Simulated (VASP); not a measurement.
MgO, 2 atoms in the cell. Symmetry: Fm-3m, No. 225, cubic system. Conventional cell: a = 4.220 Å, b = 4.220 Å, c = 4.220 Å, α = 90.00°, β = 90.00°, γ = 90.00°. Mg (site symmetry m-3m) has 6 O at 2.11 Å within 2.8 Å. Within 2.8 Å of O (site symmetry m-3m) lie 6 Mg at 2.11 Å. 

```yaml
Program: VASP 6.6.1
Task: relaxation of cell and atoms
Functional: PBE
Potentials_or_basis: VASP PAW PBE potentials, release 64 (Mg, O)
Cutoff: 600 eV
k_mesh: 10 × 10 × 10
Occupations: gaussian, width 0.02 eV
Spin: no spin polarisation
Dipole_correction: no
Further_INCAR_settings: ALGO = Normal; EDIFF = 1e-07; IBRION = 2; EDIFFG = -0.002; NSW = 100; ISIF = 3
```

Potentials or basis: VASP PAW PBE potentials, release 64 (Mg, O).

Launch:

```bash
$ cat potpaw_PBE.64/Mg/POTCAR potpaw_PBE.64/O/POTCAR > POTCAR
$ mpirun -np 1 vasp_std > vasp.out
```

Hardware: 1 thread of Intel Xeon 8481C, with other jobs on the host.

Q: Estimate the wall time of this run.

A: Run time: 10 s on 1 thread of Intel Xeon 8481C, with other jobs on the host, peak memory 0.15 GiB. Counts: scf iterations 25, k points 47, ion steps 3.
